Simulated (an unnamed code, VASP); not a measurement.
# CaZnC2N2 in VASP and in the unnamed code

```
Ca Zn C N
1.0
     1.78185    1.02875    9.27376
    -1.78185    1.02875    9.27376
     0.00000   -2.05750    9.27376
Ca Zn C N
1 1 2 2
Direct
  0.00000 0.00000 0.00000
  0.50000 0.50000 0.50000
  0.39003 0.39003 0.39003
  0.60997 0.60997 0.60997
  0.43291 0.43291 0.43291
  0.56709 0.56709 0.56709
```

Alike in both runs: functional PBE; k mesh 12 × 12 × 12; occupations gaussian, width 0.1 eV; no spin polarisation.

The unnamed code relaxed the structure, and its values are those at the end. VASP's run is a single point on that final structure, the one shown.

|  | VASP | unnamed code |
| --- | --- | --- |
| version | VASP 6.6.1 | unnamed code |
| potentials or method | VASP PAW PBE potentials, release 64 (Ca_sv, Zn, C, N) | scalar-relativistic, plane waves, PAW |
| plane-wave cutoff (eV) | 520 | 420 |
| valence electrons in the cell | 40 | 40 |

The unnamed code gave:

| Item | Value |
| --- | --- |
| gap on the k mesh at the Fermi level (eV) | none |
| pressure (GPa) | 0.0 |
| rms of the force components (eV/Å) | 0.000 |

Task: Estimate VASP's values.

Result: gap on the k mesh at the Fermi level (eV): none; pressure (GPa): 0.5; rms of the force components (eV/Å): 0.113.

A gap of «none» marks a metal or a gap that the smearing closes.

Noted on VASP's run: the standard files for N, O and F lose accuracy on very short bonds.

How long it took:

- unnamed code: 6.8 min of wall time on 1 thread of an Arm Neoverse N1, started by `dft run input.yaml --threads 1 --pin off --max-ram 2560MiB --backend cpu --events-out ev --progress --plain --runs-dir out`.

Each time is that of a single run on a shared host, so it is rough. The unnamed code's time covers its whole relaxation, of 6 steps. The unnamed code was a development build.
